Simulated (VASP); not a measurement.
# Zr4S9 in VASP: single point with PBE+D3(BJ)

Aim: the single point of Zr4S9 with PBE+D3(BJ).

Everything below comes from runs of VASP 6.6.1. Logs are shortened: lines on timing, memory, paths and dates and some standing lists are left out, and cuts for length are marked.

## (1) The cell of the first run

The cell holds a slab with vacuum, 13 atoms: a = 7.360 Å, b = 7.360 Å, c = 15.900 Å, α = 90.00°, β = 90.00°, γ = 120.00°.

## (2) Single point, PBE+D3(BJ), collinear spin

Input file INCAR:

```
SYSTEM = Zr4S9
  ALGO = Normal
  EDIFF = 1E-7
  ENCUT = 520
  GGA = PE
  ISIF = 2
  ISMEAR = -1
  ISPIN = 2
  IVDW = 12
  LASPH = .TRUE.
  LCHARG = .FALSE.
  LMAXMIX = 4
  LORBIT = 11
  LREAL = .FALSE.
  LWAVE = .FALSE.
  MAGMOM = 0 0 0 0 0 0 0 0 0 0 0 0 1
  NBANDS = 67
  NELM = 150
  PREC = Accurate
  SIGMA = 0.05
```

Input file KPOINTS:

```
k-points
0
G
  2 2 1
  0 0 0
```

Input file POSCAR:

```
Zr4S9
1.0
    7.3600000000      0.0000000000      0.0000000000
   -3.6800000000      6.3739470000      0.0000000000
    0.0000000000      0.0000000000     15.9000000000
Zr S
4 9
Direct
   -0.0009369478     -0.0036766568      0.1398401745
   -0.0008294348      0.5233732459      0.1401489221
    0.5027437579      0.0119775349      0.1811905173
    0.4952765175      0.5080607552      0.1508423348
    0.3045799685      0.1791245050      0.2432788073
    0.1532304765      0.3365937731      0.0577845928
    0.3059389021      0.6467529063      0.2434544219
    0.1884709652      0.8542011863      0.0610433565
    0.8794780059      0.2000853433      0.2443809327
    0.6474080804      0.3196232805      0.0683800033
    0.8313434170      0.6757737069      0.2387555408
    0.6472046374      0.8477864314      0.0681543948
    0.6416769542      0.0829787880      0.3300418012
```

Potentials or basis: VASP PAW PBE potentials, release 64 (Zr_sv, S).

The run is started by

```bash
> cat potpaw_PBE.64/Zr_sv/POTCAR potpaw_PBE.64/S/POTCAR > POTCAR
> mpirun -np 1 vasp_std > vasp.out
```

OUTCAR:

```text
SYSTEM = Zr4S9
   EDIFF = 1E-7
   ENCUT = 520
   GGA = PE
   ISIF = 2
   ISMEAR = -1
   ISPIN = 2
   IVDW = 12
   LASPH = .TRUE.
   LORBIT = 11
   LREAL = .FALSE.
   NELM = 150
   PREC = Accurate
 IVDW          = 12

 ion  position               nearest neighbor table
   1  0.999  0.996  0.140-   8 2.46  12 2.52   6 2.53   5 2.56  11 2.58   9 2.67   2 3.48   4 3.66
                             3 3.71   4 3.71   3 3.77   2 3.88
   2  0.999  0.523  0.140-   8 2.46  10 2.52   6 2.54   7 2.56  11 2.57   9 2.66   1 3.48   4 3.66
                             3 3.71   4 3.71   3 3.77   1 3.88
   3  0.503  0.012  0.181-  13 2.53   5 2.53   7 2.53   9 2.60  10 2.66  12 2.67   8 2.77   1 3.71
                             2 3.71   4 3.71   4 3.71   2 3.77   1 3.77
   4  0.495  0.508  0.151-  12 2.54  10 2.54  11 2.56   7 2.56   5 2.57   6 2.63   1 3.66   2 3.66
                             3 3.71   2 3.71   3 3.71   1 3.71
   5  0.305  0.179  0.243-   3 2.53   1 2.56   4 2.57
   6  0.153  0.337  0.058-   1 2.53   2 2.54   4 2.63
   7  0.306  0.647  0.243-   3 2.53   2 2.56   4 2.56
   8  0.188  0.854  0.061-   2 2.46   1 2.46   3 2.77
   9  0.879  0.200  0.244-  13 2.04   3 2.60   2 2.66   1 2.67
  10  0.647  0.320  0.068-   2 2.52   4 2.54   3 2.66
  11  0.831  0.676  0.239-   4 2.56   2 2.57   1 2.58
  12  0.647  0.848  0.068-   1 2.52   4 2.54   3 2.67
  13  0.642  0.083  0.330-   9 2.04   3 2.53

  LATTYP: Found a hexagonal cell.
 ALAT       =     7.3600000000
 C/A-ratio  =     2.1603260870

  Lattice vectors:

 A1 = (   7.3600000000,   0.0000000000,   0.0000000000)
 A2 = (  -3.6800000000,   6.3739470000,   0.0000000000)
 A3 = (   0.0000000000,   0.0000000000,  15.9000000000)

Analysis of symmetry for initial positions (statically):
=====================================================================
 Subroutine PRICEL returns:
 Original cell was already a primitive cell.

 Routine SETGRP: Setting up the symmetry group for a
 hexagonal supercell.

 Subroutine GETGRP returns: Found  1 space group operations
 (whereof  1 operations were pure point group operations)
 out of a pool of 24 trial point group operations.

The static configuration has the point symmetry C_1 .

Analysis of symmetry for dynamics (positions and initial velocities):
=====================================================================
 Subroutine PRICEL returns:
 Original cell was already a primitive cell.

 Routine SETGRP: Setting up the symmetry group for a
 hexagonal supercell.

 Subroutine GETGRP returns: Found  1 space group operations
 (whereof  1 operations were pure point group operations)
 out of a pool of 24 trial point group operations.

The dynamic configuration has the point symmetry C_1 .

Analysis of structural, dynamic, and magnetic symmetry:
=====================================================================
 Subroutine PRICEL returns:
 Original cell was already a primitive cell.

 Routine SETGRP: Setting up the symmetry group for a
 hexagonal supercell.

 Subroutine GETGRP returns: Found  1 space group operations
 (whereof  1 operations were pure point group operations)
 out of a pool of 24 trial point group operations.

The overall configuration has the point symmetry C_1 .

 Subroutine INISYM returns: Found  1 space group operations
 (whereof  1 operations are pure point group operations),
 and found     1 'primitive' translations

----------------------------------------------------------------------------------------

                                     Primitive cell

  volume of cell :     745.9048

  direct lattice vectors                    reciprocal lattice vectors
     7.360000000  0.000000000  0.000000000     0.135869565  0.078444330  0.000000000
    -3.680000000  6.373947000  0.000000000     0.000000000  0.156888659  0.000000000
     0.000000000  0.000000000 15.900000000     0.000000000  0.000000000  0.062893082

  length of vectors
     7.360000000  7.360000024 15.900000000     0.156888660  0.156888659  0.062893082

[... 80 lines left out ...]
   NELM   =    150;   NELMIN=  2; NELMDL= -5     # of ELM steps
   EDIFF  = 0.1E-06   stopping-criterion for ELM
   LREAL  =      F    real-space projection
   EDIFFG = 0.1E-05   stopping-criterion for IOM
   NSW    =      0    number of steps for IOM
   IBRION =     -1    ionic relax: 0-MD 1-quasi-New 2-CG
   NFREE  =      0    steps in history (QN), initial steepest desc. (CG)
   ISIF   =      2    stress and relaxation
   ISYM   =      2    0-nonsym 1-usesym 2-fastsym
   POTIM  = 0.5000    time-step for ionic-motion
   TEBEG  =    0.0;   TEEND  =   0.0 temperature during run
   PSTRESS=    0.0 pullay stress
   NELECT =     102.0000    total number of electrons
   NUPDOWN=      -1.0000    fix difference up-down
   EMIN   =  10.00;   EMAX   =-10.00  energy-range for DOS
   EFERMI =   0.00;   METHOD = LEGACY
   ISMEAR =    -1;   SIGMA  =   0.05  broadening in eV -4-tet -1-fermi 0-gaus
   EFERMI_NEDOS =   21; number of points for ismear=-14 and -15
   IALGO  =     38    algorithm
   IMIX   =      4    mixing-type and parameters
     AMIX     =   0.40;   BMIX     =  1.00
     AMIX_MAG =   1.60;   BMIX_MAG =  1.00
  volume/ion in A,a.u.               =      57.38       387.20
  Fermi-wavevector in a.u.,A,eV,Ry     =   0.843426  1.593844  9.678746  0.711368
  Thomas-Fermi vector in A             =   1.958292
   LORBIT       =     11    0 simple, 1 ext, 2 COOP (PROOUT), +10 PAW based schemes
   GGA     = PE    functional components
   LHFCALC =     F    Hartree Fock is set to
   AEXX    =    0.0000 exact exchange contribution
   IVDW    =    12    specifies the selected vdW correction
   LEPSILON=     F    determine dielectric tensor
   LRPA    =     F    only Hartree local field effects (RPA)
 spin polarized calculation
  energy-cutoff  :      520.00
  volume of cell :      745.90
 maximum number of plane-waves:     20165
 NGX is ok and might be reduce to    56
   NGX = 27   NGY = 27   NGZ = 59

 number of electron     101.9999998 magnetization      -0.0005777

 number of electron     101.9999998 magnetization       0.0000210

 Free energy of the ion-electron system (eV)
  ---------------------------------------------------
  ext. energy  EPLUGINS =         0.00000000
  ---------------------------------------------------
  free energy    TOTEN  =       -88.73147688 eV

  energy without entropy =      -88.73131601  energy(sigma->0) =      -88.73139645

 E-fermi :  -1.2730     XC(G=0):  -4.3449

 val. band max:       -1.6748193953   @ k =   0.5000   0.0000   0.0000
 cond. band min:      -0.8703979384   @ k =   0.0000   0.0000   0.0000
 fundamental gap:      0.8044214569
 Fermi energy:        -1.2729716146

 spin component 1

 k-point     1 :       0.0000    0.0000    0.0000
  band No.  band energies     occupation
      1     -50.9482      1.00000
      2     -50.8604      1.00000
      3     -50.8484      1.00000
      4     -50.7033      1.00000
      5     -29.0915      1.00000
      6     -29.0517      1.00000
[... 253 lines left out ...]
     62       1.5056      0.00000
     63       1.8316      0.00000
 Fermi energy:        -1.2729716146

 spin component 2

 k-point     1 :       0.0000    0.0000    0.0000
  band No.  band energies     occupation
      1     -50.9482      1.00000
      2     -50.8604      1.00000
      3     -50.8484      1.00000
      4     -50.7033      1.00000
      5     -29.0915      1.00000
      6     -29.0517      1.00000
[... 253 lines left out ...]
     62       1.5056      0.00000
     63       1.8316      0.00000
 [bands above 63 left out]

------------------------ aborting loop because EDIFF is reached ----------------------------------------

 Edisp (eV)   -3.24244

 E8    (eV) :    -1.4498

  FORCE on cell =-STRESS in cart. coord.  units (eV):
  Direction    XX          YY          ZZ          XY          YZ          ZX
  --------------------------------------------------------------------------------------
  -------------------------------------------------------------------------------------
  Total       2.33265     2.75120    -0.25862    -0.34751    -0.03455     0.12451
  in kB       5.01045     5.90948    -0.55551    -0.74643    -0.07421     0.26744
  external pressure =        3.45 kB  Pullay stress =        0.00 kB

 VOLUME and BASIS-vectors are now :
 -----------------------------------------------------------------------------
  energy-cutoff  :      520.00
  volume of cell :      745.90
      direct lattice vectors                 reciprocal lattice vectors
     7.360000000  0.000000000  0.000000000     0.135869565  0.078444330  0.000000000
    -3.680000000  6.373947000  0.000000000     0.000000000  0.156888659  0.000000000
     0.000000000  0.000000000 15.900000000     0.000000000  0.000000000  0.062893082

 POSITION                                       TOTAL-FORCE (eV/Angst)
 -----------------------------------------------------------------------------------
      3.68663      6.35051      2.22346        -0.010486     -0.004943      0.022191
      5.42788      3.33595      2.22837        -0.003726     -0.020681      0.014830
      3.65612      0.07634      2.88093         0.011753      0.001567      0.015529
      1.77557      3.23835      2.39839         0.019614      0.009620      0.014664
      1.58253      1.14173      3.86813        -0.002526      0.024550      0.002955
     -0.11089      2.14543      0.91878         0.014150      0.027965     -0.018273
     -0.12834      4.12237      3.87093         0.000385     -0.028986     -0.004236
     -1.75631      5.44463      0.97059        -0.013505      0.003395     -0.011745
      5.73664      1.27533      3.88566        -0.075704     -0.057287      0.088385
      3.58871      2.03726      1.08724        -0.002573      0.005820     -0.018008
      3.63184      4.30735      3.79621        -0.004855     -0.004026      0.001951
      1.64357      5.40375      1.08365        -0.010572      0.002719     -0.004704
      4.41738      0.52890      5.24766         0.078045      0.040286     -0.103537
 -----------------------------------------------------------------------------------
    total drift:                                0.000076     -0.000003     -0.000149

  FREE ENERGIE OF THE ION-ELECTRON SYSTEM (eV)
  ---------------------------------------------------
  free  energy   TOTEN  =       -91.9739124642 eV

  energy  without entropy=      -91.9737515943  energy(sigma->0) =      -91.97383203

 total charge

# of ion       s       p       d       tot
------------------------------------------
    1        2.178   6.022   1.483   9.684
    2        2.178   6.022   1.482   9.683
    3        2.161   6.009   1.511   9.681
    4        2.170   6.023   1.431   9.624
    5        1.347   2.422   0.000   3.769
    6        1.341   2.425   0.000   3.766
    7        1.347   2.422   0.000   3.769
    8        1.349   2.419   0.000   3.767
    9        1.340   2.385   0.000   3.724
   10        1.342   2.423   0.000   3.765
   11        1.343   2.413   0.000   3.756
   12        1.342   2.422   0.000   3.764
   13        1.374   2.298   0.000   3.672
--------------------------------------------------
tot         20.813  45.703   5.908  72.424

 magnetization (x)

# of ion       s       p       d       tot
------------------------------------------
    1       -0.000   0.000   0.000   0.000
    2       -0.000   0.000   0.000   0.000
    3       -0.000   0.000  -0.000  -0.000
    4        0.000   0.000   0.000   0.000
    5       -0.000  -0.000   0.000  -0.000
    6       -0.000  -0.000   0.000  -0.000
    7       -0.000  -0.000   0.000  -0.000
    8       -0.000  -0.000   0.000  -0.000
    9       -0.000  -0.000   0.000  -0.000
   10       -0.000  -0.000   0.000  -0.000
   11       -0.000  -0.000   0.000  -0.000
   12       -0.000  -0.000   0.000  -0.000
   13       -0.000  -0.000   0.000  -0.000
--------------------------------------------------
tot         -0.000  -0.000   0.000  -0.000
```

It took 11 min on 1 thread of Intel Xeon 6975P-C (Granite Rapids), shared host; peak memory 1.2 GiB.

Results:

* Free energy: -91.9739 eV
* Largest force: 0.136 eV/Å
* Band gap on the k mesh: 0.80 eV, indirect (least direct gap 0.94 eV)
* Net moment: 0.00 μB per cell
* Valence electrons inside the program's atomic spheres: Zr 9.68, 9.62; S 3.77, 3.72, 3.76, 3.67
* Dispersion energy per atom: -0.249 eV

Forces in eV/Å, atoms in the order of the input:
```
Zr  -0.010 -0.005  0.022
Zr  -0.004 -0.021  0.015
Zr   0.012  0.002  0.016
Zr   0.020  0.010  0.015
S   -0.003  0.025  0.003
S    0.014  0.028 -0.018
S    0.000 -0.029 -0.004
S   -0.014  0.003 -0.012
S   -0.076 -0.057  0.088
S   -0.003  0.006 -0.018
S   -0.005 -0.004  0.002
S   -0.011  0.003 -0.005
S    0.078  0.040 -0.104
```

Caveat: the k points lie up to 0.49 Å⁻¹ apart.
